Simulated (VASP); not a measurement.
# WC (P-6m2) in VASP: single point with PBE

Aim: the single point of WC with PBE.

Program: VASP 6.6.1. These are calculated values, not measurements. Logs are shortened: lines on timing, memory, paths and dates and some standing lists are left out, and cuts for length are marked.

## Step 1: The cell of the first run

It takes space group P-6m2 (No. 187, hexagonal). The conventional cell has a = 3.017 Å, b = 3.017 Å, c = 2.716 Å, α = 90.00°, β = 90.00°, γ = 120.00°. Within 2.9 Å of W (site symmetry -6m2) lie 6 C at 2.21 Å and 2 W at 2.72 Å. C (site symmetry -6m2) has 6 W at 2.21 Å and 2 C at 2.72 Å within 2.9 Å.

## Step 2: Single point, PBE (strain +0.040 along x and y, -0.040 along z)

File INCAR:

```
SYSTEM = WC
PREC     = Accurate       ! precision mode
ENCUT    = 1300           ! plane-wave cutoff, eV
EDIFF    = 1E-6           ! SCF threshold, eV
ISMEAR   = 0              ! smearing method
SIGMA    = 0.15           ! smearing width, eV
LREAL    = .FALSE.        ! projectors in reciprocal space
LASPH    = .TRUE.         ! aspherical terms in the spheres
NELM     = 120            ! most SCF steps
ALGO     = Normal         ! electronic algorithm
ISIF     = 2              ! what is computed and relaxed
LWAVE    = .FALSE.        ! write WAVECAR
LCHARG   = .TRUE.         ! write CHGCAR
GGA      = PE             ! functional
LELF     = .TRUE.         ! ELF
LVHAR    = .TRUE.       
NBANDS   = 16             ! bands
GGA_COMPAT= .FALSE.
```

File KPOINTS:

```
regular mesh
0
G
  18 18 16
  0 0 0
```

File POSCAR:

```
WC
1.0
    3.0165214934      0.0000000000      0.0000000000
   -1.5082607467      2.6123842444      0.0000000000
    0.0000000000      0.0000000000      2.7158400000
W C
1 1
Direct
    0.0000000000      0.0000000000      0.0000000000
    0.6666666667      0.3333333333      0.5000000000
```

Potentials or basis: VASP PAW PBE potentials, release 64 (W_sv, C_h).

Run with:

```console
> cat potpaw_PBE.64/W_sv/POTCAR potpaw_PBE.64/C_h/POTCAR > POTCAR
> mpirun -np 1 vasp_std > vasp.out
```

OUTCAR:

```text
SYSTEM = WC
   PREC = Accurate
   ENCUT = 1300
   EDIFF = 1E-6
   ISMEAR = 0
   LREAL = .FALSE.
   LASPH = .TRUE.
   NELM = 120
   ISIF = 2
   GGA = PE

 ion  position               nearest neighbor table
   1  0.000  0.000  0.000-   2 2.21   2 2.21   2 2.21   2 2.21   2 2.21   2 2.21
   2  0.667  0.333  0.500-   1 2.21   1 2.21   1 2.21   1 2.21   1 2.21   1 2.21

  LATTYP: Found a hexagonal cell.
 ALAT       =     3.0165214934
 C/A-ratio  =     0.9003217799

  Lattice vectors:

 A1 = (   3.0165214934,   0.0000000000,   0.0000000000)
 A2 = (  -1.5082607467,   2.6123842444,   0.0000000000)
 A3 = (   0.0000000000,   0.0000000000,   2.7158400000)

Analysis of symmetry for initial positions (statically):
=====================================================================
 Subroutine PRICEL returns:
 Original cell was already a primitive cell.

 Routine SETGRP: Setting up the symmetry group for a
 hexagonal supercell.

 Subroutine GETGRP returns: Found 12 space group operations
 (whereof 12 operations were pure point group operations)
 out of a pool of 24 trial point group operations.

The static configuration has the point symmetry D_3h.

Analysis of symmetry for dynamics (positions and initial velocities):
=====================================================================
 Subroutine PRICEL returns:
 Original cell was already a primitive cell.

 Routine SETGRP: Setting up the symmetry group for a
 hexagonal supercell.

 Subroutine GETGRP returns: Found 12 space group operations
 (whereof 12 operations were pure point group operations)
 out of a pool of 24 trial point group operations.

The dynamic configuration has the point symmetry D_3h.

 Subroutine INISYM returns: Found 12 space group operations
 (whereof 12 operations are pure point group operations),
 and found     1 'primitive' translations

----------------------------------------------------------------------------------------

                                     Primitive cell

  volume of cell :      21.4017

  direct lattice vectors                    reciprocal lattice vectors
     3.016521493  0.000000000  0.000000000     0.331507666  0.191396040  0.000000000
    -1.508260747  2.612384244  0.000000000     0.000000000  0.382792081  0.000000000
     0.000000000  0.000000000  2.715840000     0.000000000  0.000000000  0.368210204

  length of vectors
     3.016521493  3.016521493  2.715840000     0.382792081  0.382792081  0.368210204

  position of ions in fractional coordinates (direct lattice)
     0.000000000  0.000000000  0.000000000
     0.666666667  0.333333333  0.500000000

  ion indices of the primitive-cell ions
   primitive index   ion index
                 1           1
                 2           2

----------------------------------------------------------------------------------------

 KPOINTS: regular mesh

Automatic generation of k-mesh.
 Grid dimensions read from file:
 generate k-points for:   18   18   16

 Generating k-lattice:

  Cartesian coordinates                     Fractional coordinates (reciprocal lattice)
     0.018417093  0.010633113  0.000000000     0.055555556  0.000000000  0.000000000
     0.000000000  0.021266227  0.000000000     0.000000000  0.055555556  0.000000000
     0.000000000  0.000000000  0.023013138     0.000000000  0.000000000  0.062500000

  Length of vectors
     0.021266227  0.021266227  0.023013138

  Shift w.r.t. Gamma in fractional coordinates (k-lattice)
     0.000000000  0.000000000  0.000000000

 Subroutine IBZKPT returns following result:
 ===========================================

 Found    333 irreducible k-points:

 Following reciprocal coordinates:
            Coordinates               Weight
  0.000000  0.000000  0.000000      1.000000
  0.055556 -0.000000  0.000000      6.000000
  0.111111 -0.000000  0.000000      6.000000
  0.166667 -0.000000  0.000000      6.000000
  0.222222 -0.000000  0.000000      6.000000
  0.277778 -0.000000  0.000000      6.000000
[... 16 lines left out ...]
  0.333333  0.111111  0.000000     12.000000
  0.388889  0.111111  0.000000     12.000000
 [... further k-points ...]
   k-points           NKPTS =    333   k-points in BZ     NKDIM =    333   number of bands    NBANDS=     16
   number of dos      NEDOS =    301   number of ions     NIONS =      2
   total plane-waves  NPLWV =  41472
   dimension x,y,z NGX =    36 NGY =   36 NGZ =   32
   dimension x,y,z NGXF=    72 NGYF=   72 NGZF=   64
   ions per type =               1   1
   NGX,Y,Z   is equivalent  to a cutoff of  19.84, 19.84, 19.59 a.u.
   NGXF,Y,Z  is equivalent  to a cutoff of  39.68, 39.68, 39.18 a.u.
 SYSTEM =  WC
   PREC   = accura    normal or accurate (medium, high low for compatibility)
   ISTART =      0    job   : 0-new  1-cont  2-samecut
   ICHARG =      2    charge: 1-file 2-atom 10-const
   ISPIN  =      1    spin polarized calculation?
   LNONCOLLINEAR =      F non collinear calculations
   LSORBIT =      F    spin-orbit coupling
   LASPH  =      T    aspherical Exc in radial PAW
   ENCUT  = 1300.0 eV  95.55 Ry    9.77 a.u.   8.87  8.87  7.98*2*pi/ulx,y,z
   NELM   =    120;   NELMIN=  2; NELMDL= -5     # of ELM steps
   EDIFF  = 0.1E-05   stopping-criterion for ELM
   LREAL  =      F    real-space projection
   EDIFFG = 0.1E-04   stopping-criterion for IOM
   NSW    =      0    number of steps for IOM
   IBRION =     -1    ionic relax: 0-MD 1-quasi-New 2-CG
   NFREE  =      0    steps in history (QN), initial steepest desc. (CG)
   ISIF   =      2    stress and relaxation
   ISYM   =      2    0-nonsym 1-usesym 2-fastsym
   POTIM  = 0.5000    time-step for ionic-motion
   TEBEG  =    0.0;   TEEND  =   0.0 temperature during run
   PSTRESS=    0.0 pullay stress
   NELECT =      18.0000    total number of electrons
   NUPDOWN=      -1.0000    fix difference up-down
   EMIN   =  10.00;   EMAX   =-10.00  energy-range for DOS
   EFERMI =   0.00;   METHOD = LEGACY
   ISMEAR =     0;   SIGMA  =   0.15  broadening in eV -4-tet -1-fermi 0-gaus
   EFERMI_NEDOS =   21; number of points for ismear=-14 and -15
   IALGO  =     38    algorithm
   IMIX   =      4    mixing-type and parameters
     AMIX     =   0.40;   BMIX     =  1.00
     AMIX_MAG =   1.60;   BMIX_MAG =  1.00
  volume/ion in A,a.u.               =      10.70        72.21
  Fermi-wavevector in a.u.,A,eV,Ry     =   1.545313  2.920218 32.490605  2.387992
  Thomas-Fermi vector in A             =   2.650709
   LORBIT       =      0    0 simple, 1 ext, 2 COOP (PROOUT), +10 PAW based schemes
   GGA     = PE    functional components
   LHFCALC =     F    Hartree Fock is set to
   AEXX    =    0.0000 exact exchange contribution
   IVDW    =     0    specifies the selected vdW correction
   LEPSILON=     F    determine dielectric tensor
   LRPA    =     F    only Hartree local field effects (RPA)
 non-spin polarized calculation
 Gauss-broadening in eV      SIGMA  =   0.15
  energy-cutoff  :     1300.00
  volume of cell :       21.40
 maximum number of plane-waves:      2298
 NGX is ok and might be reduce to    36

 number of electron      18.0000000 magnetization

 Free energy of the ion-electron system (eV)
  ---------------------------------------------------
  ext. energy  EPLUGINS =         0.00000000
  ---------------------------------------------------
  free energy    TOTEN  =       -22.26531889 eV

  energy without entropy =      -22.26104265  energy(sigma->0) =      -22.26318077

 E-fermi :  11.0553     XC(G=0): -13.6389

 val. band max:       11.0323370254   @ k =   0.1111   0.0556   0.3750
 cond. band min:      11.0661231712   @ k =   0.4444   0.0556   0.3750
 fundamental gap:      0.0337861458
 Fermi energy:        11.0552760197

 k-point     1 :       0.0000    0.0000    0.0000
  band No.  band energies     occupation
      1     -63.0584      2.00000
      2     -27.0498      2.00000
      3     -27.0498      2.00000
      4     -26.8439      2.00000
      5      -3.2847      2.00000
      6       6.8384      2.00000
[... 8 lines left out ...]
     15      25.5935      0.00000
     16      26.8842      0.00000

 k-point     2 :       0.0556   -0.0000    0.0000
  band No.  band energies     occupation
      1     -63.0573      2.00000
      2     -27.0681      2.00000
      3     -27.0540      2.00000
      4     -26.8418      2.00000
      5      -3.2109      2.00000
      6       6.7757      2.00000
[... 8 lines left out ...]
     15      25.2901      0.00000
     16      27.0388      0.00000

 k-point     3 :       0.1111   -0.0000    0.0000
  band No.  band energies     occupation
      1     -63.0542      2.00000
      2     -27.1207      2.00000
      3     -27.0661      2.00000
      4     -26.8357      2.00000
      5      -2.9949      2.00000
      6       6.4881      2.00000
[... 8 lines left out ...]
     15      24.8823      0.00000
     16      27.4827      0.00000

 k-point     4 :       0.1667   -0.0000    0.0000
  band No.  band energies     occupation
      1     -63.0495      2.00000
      2     -27.2003      2.00000
      3     -27.0845      2.00000
      4     -26.8264      2.00000
      5      -2.6533      2.00000
      6       6.0232      2.00000
[... 8 lines left out ...]
     15      24.6402      0.00000
     16      28.1631      0.00000

 k-point     5 :       0.2222   -0.0000    0.0000
  band No.  band energies     occupation
      1     -63.0436      2.00000
      2     -27.2967      2.00000
      3     -27.1071      2.00000
      4     -26.8150      2.00000
      5      -2.2132      2.00000
      6       5.5051      2.00000
[... 8 lines left out ...]
     15      24.6282      0.00000
     16      28.9214      0.00000

 k-point     6 :       0.2778   -0.0000    0.0000
  band No.  band energies     occupation
      1     -63.0374      2.00000
      2     -27.3976      2.00000
      3     -27.1310      2.00000
      4     -26.8028      2.00000
      5      -1.7126      2.00000
      6       5.0086      2.00000
[... 8 lines left out ...]
     15      24.8918      0.00000
     16      27.9729      0.00000
[... 267 lines left out ...]
 k-point    21 :       0.2222    0.1111    0.0000
  band No.  band energies     occupation
      1     -63.0356      2.00000
      2     -27.4081      2.00000
      3     -27.1594      2.00000
      4     -26.7991      2.00000
      5      -1.5421      2.00000
      6       4.9220      2.00000
[... 8 lines left out ...]
     15      25.0178      0.00000
     16      27.7282      0.00000

 k-point    22 :       0.2778    0.1111    0.0000
  band No.  band energies     occupation
      1     -63.0301      2.00000
      2     -27.4887      2.00000
      3     -27.1878      2.00000
      4     -26.7883      2.00000
      5      -1.0424      2.00000
      6       4.5498      2.00000
[... 8 lines left out ...]
     15      25.4720      0.00000
     16      26.7461      0.00000

 k-point    23 :       0.3333    0.1111    0.0000
  band No.  band energies     occupation
      1     -63.0256      2.00000
      2     -27.5536      2.00000
      3     -27.2109      2.00000
      4     -26.7794      2.00000
      5      -0.5946      2.00000
      6       4.2624      2.00000
[... 8 lines left out ...]
     15      25.1060      0.00000
     16      26.8164      0.00000

 k-point    24 :       0.3889    0.1111    0.0000
  band No.  band energies     occupation
      1     -63.0226      2.00000
      2     -27.5957      2.00000
      3     -27.2259      2.00000
      4     -26.7737      2.00000
      5      -0.2759      2.00000
      6       4.0795      2.00000
[... 8 lines left out ...]
     15      24.3235      0.00000
     16      27.4544      0.00000

 [... further k-points ...]

------------------------ aborting loop because EDIFF is reached ----------------------------------------

  FORCE on cell =-STRESS in cart. coord.  units (eV):
  Direction    XX          YY          ZZ          XY          YZ          ZX
  --------------------------------------------------------------------------------------
  -------------------------------------------------------------------------------------
  Total       -2.4555517     -2.4555517      4.8472092     -0.0000000     -0.0000000      0.0000000
  in kB     -183.8281458   -183.8281458    362.8730268     -0.0000000     -0.0000000      0.0000000
  external PRESSURE =      -1.5944216 kB  Pullay stress =       0.0000000 kB

 VOLUME and BASIS-vectors are now :
 -----------------------------------------------------------------------------
  energy-cutoff  :     1300.00
  volume of cell :       21.40
      direct lattice vectors                 reciprocal lattice vectors
     3.016521493  0.000000000  0.000000000     0.331507666  0.191396040  0.000000000
    -1.508260747  2.612384244  0.000000000     0.000000000  0.382792081  0.000000000
     0.000000000  0.000000000  2.715840000     0.000000000  0.000000000  0.368210204

 POSITION                                       TOTAL-FORCE (eV/Angst)
 -----------------------------------------------------------------------------------
      0.00000      0.00000      0.00000        -0.000000      0.000000      0.000000
      1.50826      0.87079      1.35792         0.000000     -0.000000      0.000000
 -----------------------------------------------------------------------------------
    total drift:                               -0.000000      0.000000      0.000000

  FREE ENERGIE OF THE ION-ELECTRON SYSTEM (eV)
  ---------------------------------------------------
  free  energy   TOTEN  =       -22.2653188944 eV

  energy  without entropy=      -22.2610426513  energy(sigma->0) =      -22.26318077
```

Wall time 4.5 min (1 thread of AMD EPYC 7R32 (Zen 2), shared host); peak memory 0.52 GiB.

What came out:

```
Free energy            : -22.2653 eV
Pressure               : -0.2 GPa
Band gap on the k mesh : zero (bands 9 and 10 overlap by 1.40 eV)
```

Stress tensor (GPa, compression positive):
```
-18.38   0.00   0.00
  0.00 -18.38   0.00
  0.00   0.00  36.29
```

Caveat: the cell differs from its parent crystal (strain +0.040 along x and y, -0.040 along z); the stress differs along the axes, from -18 to 36 GPa; spin-orbit coupling is left out, which moves the levels of the heavy elements.

The gap in the log of VASP goes by the Fermi energy; the results here count the filled bands.